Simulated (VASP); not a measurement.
Ni, 4 atoms in the cell. The cell holds a slab with vacuum, 4 atoms: a = 2.488 Å, b = 3.519 Å, c = 10.524 Å, α = 90.00°, β = 90.00°, γ = 90.00°. 

| Property | Result |
| --- | --- |
| Program | VASP 6.6.1 |
| Task | single point |
| Functional | PBE |
| Potentials or basis | VASP PAW PBE potentials, release 64 (Ni) |
| Cutoff | 520 eV |
| k mesh | 15 × 10 × 1 |
| Occupations | fermi-dirac, width 0.05 eV |
| Spin | collinear spin, ferromagnetic start |
| Starting moments | [1.0, 1.0, 1.0, 1.0] μB |
| Dipole correction | yes |
| Further INCAR settings | ALGO = Normal; EDIFF = 1e-07; NBANDS = 32 |

Potentials or basis: VASP PAW PBE potentials, release 64 (Ni).

Command:

```console
$ cat potpaw_PBE.64/Ni/POTCAR > POTCAR
$ mpirun -np 1 vasp_std > vasp.out
```

Hardware: 1 thread of Intel Xeon 8481C, with other jobs on the host.

Question: Estimate the wall time of this run.

Answer: Wall time 8.4 min on 1 thread of Intel Xeon 8481C (shared host), peak memory 0.36 GiB. Counts: scf iterations 22, k points 48.
